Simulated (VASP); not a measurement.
A run of VASP 6.6.1 is set up as follows.

File INCAR:

```
SYSTEM = SnO
  ALGO = Normal
  DIPOL = 0.5 0.5 0.415
  EDIFF = 1E-6
  ENCUT = 520
  GGA = PE
  GGA_COMPAT = .False.
  IDIPOL = 3
  ISIF = 2
  ISMEAR = 0
  IVDW = 12
  LASPH = .True.
  LCHARG = .False.
  LDIPOL = .True.
  LREAL = .False.
  LWAVE = .False.
  NBANDS = 50
  NELM = 120
  NELMDL = -8
  PREC = Accurate
  SIGMA = 0.05
```

The input KPOINTS:

```
k-points
0
Gamma
  7 7 1
  0 0 0
```

POSCAR

```
SnO
1.0
    3.8201710175      0.0000000000      0.0000000000
    0.0000000000      3.8201710175      0.0000000000
    0.0000000000      0.0000000000     22.2260715637
Sn O
4 4
Direct
    0.5000000000      0.0000000000      0.2024649290
    0.0000000000      0.5000000000      0.3087831227
    0.3750000000      0.8750000000      0.5202464929
   -0.1250000000      1.3750000000      0.6265646866
    0.0000000000      0.0000000000      0.2556240258
    0.5000000000      0.5000000000      0.2556240258
   -0.1250000000      0.8750000000      0.5734055897
    0.3750000000      1.3750000000      0.5734055897
```

Potentials or basis: VASP PAW PBE potentials, release 64 (Sn_d, O).

Launch:

```console
$ cat potpaw_PBE.64/Sn_d/POTCAR potpaw_PBE.64/O/POTCAR > POTCAR
$ mpirun -np 1 vasp_std > vasp.out
```

**Question.** Estimate the largest force.

**Answer.** 0.160 eV/Å.

**Question.** Predict the band gap on the k mesh.

**Answer.** 2.66 eV (least direct gap 2.68 eV).

**Question.** What does it give for the dispersion energy per atom?

**Answer.** -0.150 eV.

Forces in eV/Å, atoms in the order of the input:
```
Sn  -0.001 -0.001 -0.086
Sn  -0.002 -0.002  0.160
Sn   0.002  0.002 -0.160
Sn   0.001  0.001  0.086
O    0.001 -0.004  0.006
O   -0.004  0.001  0.006
O    0.004 -0.001 -0.006
O   -0.001  0.004 -0.006
```

Caveat: the cell differs from its parent crystal (layers slid over each other); spin-orbit coupling is left out, which moves the levels of the heavy elements.

The PBE+D3(BJ) single point behind this (8 atoms in its input) took 14 min of wall time on one MPI rank of virtual AMD Turin. The host was shared, so the time is rough.
